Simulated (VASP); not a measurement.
The system is LiH.

```
Li H
1.0
     0.00000    2.14512    2.14512
     2.14512    0.00000    2.14512
     2.14512    2.14512    0.00000
Li H
1 1
Direct
  0.00000 0.00000 0.00000
  0.25000 0.25000 0.25000
```

Base run:

- Program: VASP 6.6.1
- Functional: r2SCAN
- Potentials or basis: VASP PAW PBE potentials, release 64 (Li_sv, H)
- Cutoff: 830 eV
- k mesh: 8 × 8 × 8
- Occupations: gaussian, width 0.01 eV
- Spin: no spin polarisation

Its results: band gap on the k mesh 4.78 eV (least direct gap 5.85 eV); pressure -0.1 GPa.

Q: After a change of settings the same cell gave: band gap on the k mesh 3.97 eV (least direct gap 5.09 eV); pressure -0.7 GPa. Which change was it?
A. functional from r2SCAN to PBEsol; cutoff from 830 eV to 750 eV
B. functional from r2SCAN to PBEsol; cutoff from 830 eV to 750 eV; k mesh from 8 × 8 × 8 to 5 × 5 × 5
C. functional from r2SCAN to PBE-based screened hybrid with 15 % exact exchange; cutoff from 830 eV to 650 eV; k mesh from 8 × 8 × 8 to 4 × 4 × 4
D. functional from r2SCAN to PBE-based screened hybrid with 30 % exact exchange; cutoff from 830 eV to 650 eV; k mesh from 8 × 8 × 8 to 4 × 4 × 4

A: A.

Caveats: the structure was generated, so it needn't be the stable form of LiH; the PAW data sets were made with another functional, which shifts forces and pressure a little.

Cost: 7 timed runs behind this (inputs of 2 atoms) needed 3.8 to 59 s of wall time each (median 18 s), on one MPI rank of Intel Xeon Platinum 8259CL (Skylake/Cascade Lake). Among them: PBEsol single point (4 runs), 3.8 to 49 s each; r2SCAN single point, 59 s. Launch command: `mpirun -np 1 vasp_std > vasp.out`. The times give a sense of scale, and aren't a controlled comparison. The hosts were shared with other jobs, which can slow a run.
